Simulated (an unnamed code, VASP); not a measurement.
GaW: VASP beside the unnamed code

```
Ga W
1.0
     3.32835    0.00000    0.00000
     0.00000    3.32835    0.00000
     0.00000    0.00000    2.78761
Ga W
1 1
Direct
  0.50000 0.50000 0.50000
  0.00000 0.00000 0.00000
```

Change from the starting cell: the structure that the rattled cell fell into.

Alike in both runs: functional PBE; k mesh 16 × 16 × 20; occupations gaussian, width 0.1 eV; no spin polarisation.

The unnamed code relaxed the structure, and its values are those at the end. VASP's run is a single point on that final structure, the one shown.

|  | VASP | unnamed code |
| --- | --- | --- |
| version | VASP 6.6.1 | unnamed code |
| potentials or method | VASP PAW PBE potentials, release 64 (Ga_d, W_sv) | scalar-relativistic, plane waves, PAW |
| plane-wave cutoff (eV) | 520 | 420 |
| valence electrons in the cell | 27 | 27 |

The unnamed code gave:

| Property | Result |
| --- | --- |
| gap on the k mesh at the Fermi level (eV) | none |
| pressure (GPa) | 0.0 |

Q: Which values does VASP return?

A: gap on the k mesh at the Fermi level (eV): none; pressure (GPa): 0.4.

A gap of «none» marks a metal or a gap that the smearing closes. With one functional, cell and mesh, what is left measures potentials, basis and numerics.

Neither program's run includes spin-orbit coupling.

Run times:

|  | VASP | unnamed code |
| --- | --- | --- |
| wall time | not given | 26 s |
| run on | 1 core | 1 thread |
| processor | AMD EPYC 9R45 (Zen 5) | AMD EPYC 9R45 (Zen 5) |
| launch command | `mpirun -np 1 vasp_std > vasp.out` | `dft run input.yaml --threads 1 --pin off --max-ram 2560MiB --backend cpu --events-out ev --progress --plain --runs-dir out` |

Each run was timed once on a host shared with other jobs, which can slow it. The unnamed code's time covers its whole relaxation, of 4 steps. The unnamed code was a development build. These times show the scale of the cost.
